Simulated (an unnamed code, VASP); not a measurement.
# YN: VASP beside the unnamed code

INCAR

```
SYSTEM = YN
  ALGO = Normal
  EDIFF = 1E-6
  ENCUT = 600
  GGA = PE
  GGA_COMPAT = .False.
  ISIF = 2
  ISMEAR = 0
  LASPH = .True.
  LCHARG = .False.
  LREAL = .False.
  LWAVE = .False.
  NBANDS = 15
  NELM = 120
  PREC = Accurate
  SIGMA = 0.01
```

File KPOINTS:

```
k-points
0
Gamma
  6 6 6
  0 0 0
```

Contents of POSCAR:

```
YN
1.0
    0.0000000000      2.5800723923      2.5800723923
    2.5800723923      0.0000000000      2.5800723923
    2.5800723923      2.5800723923      0.0000000000
Y N
1 1
Direct
    0.0000000000      0.0000000000      0.0000000000
    0.7500000000      0.7500000000      0.7500000000
```

Input for the unnamed code:

```yaml
crystal:
  lattice:
    - [0.0, 2.580072392336047, 2.580072392336047]
    - [2.580072392336047, 0.0, 2.580072392336047]
    - [2.580072392336047, 2.580072392336047, 0.0]
  atoms:
    - { symbol: "Y", position: [0.0, 0.0, 0.0] }
    - { symbol: "N", position: [0.75, 0.75, 0.75] }
basis:
  ecutwfc: 500.0
kpoints:
  mp_grid:
    grid: [6, 6, 6]
hamiltonian:
  xc: pbe
  pseudopotentials:
    kind: paw
scf:
  convergence:
    dr2_threshold: 1.0e-07
  occupations:
    method: fixed
output:
  stress: true
```

Alike in both runs: task single point; functional PBE; k mesh 6 × 6 × 6; no spin polarisation.

|  | VASP | unnamed code |
| --- | --- | --- |
| version | VASP 6.6.1 | unnamed code |
| potentials or method | VASP PAW PBE potentials, release 64 (Y_sv, N), cutoff 600 eV | plane waves, PAW |
| occupations | gaussian, width 0.01 eV | fixed |
| valence electrons in the cell | 16 | 16 |

The unnamed code gave:

```
pressure (GPa) : 8.7
```

Which values does VASP return?

Pressure (GPa): 8.4.

The unnamed code's warnings: stress scf threshold loose.
